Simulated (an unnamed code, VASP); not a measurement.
One calculation of TlCl, two programs

INCAR

```
SYSTEM = TlCl
ALGO = Normal ; EDIFF = 1E-6
ENCUT = 500 ; GGA = CA
GGA_COMPAT = .FALSE. ; ISIF = 2
ISMEAR = -1 ; LASPH = .TRUE.
LCHARG = .TRUE. ; LELF = .TRUE.
LREAL = .FALSE. ; LVHAR = .TRUE.
LWAVE = .FALSE. ; NBANDS = 17
NELM = 120 ; PREC = Accurate
SIGMA = 0.05
```

File KPOINTS:

```
k-points
0
G
  7 7 7
  0 0 0
```

POSCAR

```
TlCl
1.0
    3.8340000000      0.0000000000      0.0000000000
    0.0000000000      3.8340000000      0.0000000000
    0.0000000000      0.0000000000      3.8340000000
Tl Cl
1 1
Direct
    0.0000000000      0.0000000000      0.0000000000
    0.5000000000      0.5000000000      0.5000000000
```

input.yaml

```yaml
crystal:
  lattice:
    - [3.834, 0.0, 0.0]
    - [0.0, 3.834, 0.0]
    - [0.0, 0.0, 3.834]
  atoms:
    - { symbol: Tl, position: [0.0, 0.0, 0.0] }
    - { symbol: Cl, position: [0.5, 0.5, 0.5] }
hamiltonian:
  xc: lda
  pseudopotentials: { kind: paw }
kpoints:
  mp_grid: { grid: [7, 7, 7] }
  band_path:
    path:
      - [[0.0, 0.0, 0.0], [0.0, 0.5, 0.0], [0.5, 0.5, 0.0], [0.0, 0.0, 0.0], [0.5, 0.5, 0.5], [0.0, 0.5, 0.0]]
      - [[0.5, 0.5, 0.0], [0.5, 0.5, 0.5]]
    npoints: 14
scf:
  occupations: { method: fermi_dirac, width: 0.05 }
  n_extra_bands: 6
output:
  forces: true
  stress: true
  eigenvalues: true
  fatbands: true
  write_density: true
  write_potential: true
  elf: true
  volumetric_format: npy
```

Alike in both runs: functional LDA; k mesh 7 × 7 × 7; occupations fermi-dirac, width 0.05 eV; no spin polarisation.

|  | VASP | unnamed code |
| --- | --- | --- |
| version | VASP 6.6.1 | unnamed code |
| potentials or method | VASP PAW LDA potentials, release 64 (Tl_d, Cl) | unnamed-code PAW |
| plane-wave cutoff (eV) | 500 | 420 |
| valence electrons in the cell | 20 | 20 |
| task | single point | band structure |

```tsv
	VASP	unnamed code	unnamed code less VASP
gap on the k mesh at the Fermi level (eV)	2.34	2.35	+0.015
pressure (GPa)	-3.2	-3.2	+0.01
```

LDA's correlation is that of Perdew and Zunger in VASP and of Perdew and Wang (1992) in the unnamed code.

Spin-orbit coupling is off throughout.

Time and hardware:

- unnamed code: 1.7 s of wall time on 2 threads of an Arm Neoverse V2, started by `dft run input.yaml --threads 2 --pin off --max-ram 5632MiB --backend cpu --events-out ev --progress --plain --runs-dir out`.

Each time is that of a single run on a shared host, so it is rough. A time includes anything else that the run computed. The unnamed code was a development build. These times show the scale of the cost.
